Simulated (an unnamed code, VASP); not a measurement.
# Two plane-wave programs on Au3Br2

```
Au Br
1.0
     4.36434    0.00000    0.00000
    -2.18217    3.77963    0.00000
     0.00000    0.00000    6.79020
Au Br
3 2
Direct
  0.00000 0.00000 0.00000
  0.33333 0.66667 0.64500
  0.66667 0.33333 0.35500
  0.33333 0.66667 0.24500
  0.66667 0.33333 0.75500
```

Alike in both runs: task relaxation of cell and atoms; functional PBE; k mesh 6 × 6 × 4; occupations gaussian, width 0.1 eV; no spin polarisation.

|  | VASP | unnamed code |
| --- | --- | --- |
| version | VASP 6.6.1 | unnamed code |
| potentials or method | VASP PAW PBE potentials, release 64 (Au, Br) | scalar-relativistic, plane waves, PAW |
| plane-wave cutoff (eV) | 600 | 420 |
| valence electrons in the cell | 47 | 71 |

VASP gave:

```
gap on the k mesh at the Fermi level, each at its own relaxed structure (eV)  : none
relaxed volume (Å³/atom)                                                      : 23.20
relaxed length of the cell vector where the two differ most in proportion (Å) : 3.757
```

Q: What did the unnamed code give for the same quantities?

A: gap on the k mesh at the Fermi level, each at its own relaxed structure (eV): none; relaxed volume (Å³/atom): 23.37; relaxed length of the cell vector where the two differ most in proportion (Å): 3.781.

A gap of «none» marks a metal or a gap that the smearing closes. VASP's potentials hold 47 valence electrons a cell and the unnamed code's 71, so a difference there can come from the potentials and not from the codes.

Spin-orbit coupling is off throughout.

Time and hardware:

- unnamed code: 104 s of wall time on 1 thread of an Intel Xeon Platinum 8488C (Sapphire Rapids), started by `dft run input.yaml --threads 1 --pin off --max-ram 2560MiB --backend cpu --events-out ev --progress --plain --runs-dir out`.

Each run was timed once on a shared host, so it is rough. The unnamed code's time covers its whole relaxation, of 17 steps. The unnamed code was a development build.
